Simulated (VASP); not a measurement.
**MoWSe3S (an interface model): single point with r2SCAN**

System: MoWSe3S (an interface model).

```xyz
6
Lattice="3.2816 0.0000 0.0000 -1.6408 2.8420 0.0000 0.0000 0.0000 24.9600" Properties=species:S:1:pos:R:3 pbc="T T T"
Se    1.6408    0.9473    7.4400
Se    1.6408    0.9473   10.7853
Se    0.0000    0.0000   17.5248
W     0.0000    1.8947    9.1125
S     0.0000    0.0000   14.3388
Mo    0.0000    1.8947   15.8486
```

| Item | Value |
| --- | --- |
| Program | VASP 6.6.1 |
| Task | single point |
| Functional | r2SCAN |
| Potentials or basis | VASP PAW PBE potentials, release 64 (Se, W_sv, S, Mo_sv) |
| Cutoff | 440 eV |
| k mesh | 12 × 12 × 1 |
| Occupations | gaussian, width 0.04 eV |
| Spin | no spin polarisation |

| Property | Result |
| --- | --- |
| Largest force | 0.053 eV/Å |
| Band gap on the k mesh | 0.62 eV |

Forces in eV/Å, atoms in the order of the input:
```
Se   0.000  0.000 -0.052
Se   0.000  0.000  0.053
Se   0.000  0.000  0.045
W    0.000  0.000  0.000
S    0.000  0.000 -0.003
Mo   0.000  0.000 -0.042
```

Levels at points of the mesh, in eV from the valence-band top:
| k point | band 24 | band 25 | band 26 | band 27 | band 28 | band 29 |
| --- | --- | --- | --- | --- | --- | --- |
| (0.00, 0.00, 0.00) | -1.30 | -0.79 | -0.18 | 2.00 | 2.00 | 2.35 |
| (0.50, 0.00, 0.00) | -1.50 | -1.06 | -1.01 | 1.20 | 1.66 | 2.63 |

It took 4.9 min on 1 thread of Intel(R) Xeon(R) 6975P-C (Granite Rapids), with other jobs on the host, peak memory 0.42 GiB.

Caveat: the PAW data sets were made with another functional, which shifts forces and pressure a little; spin-orbit coupling is left out, which moves the levels of the heavy elements.
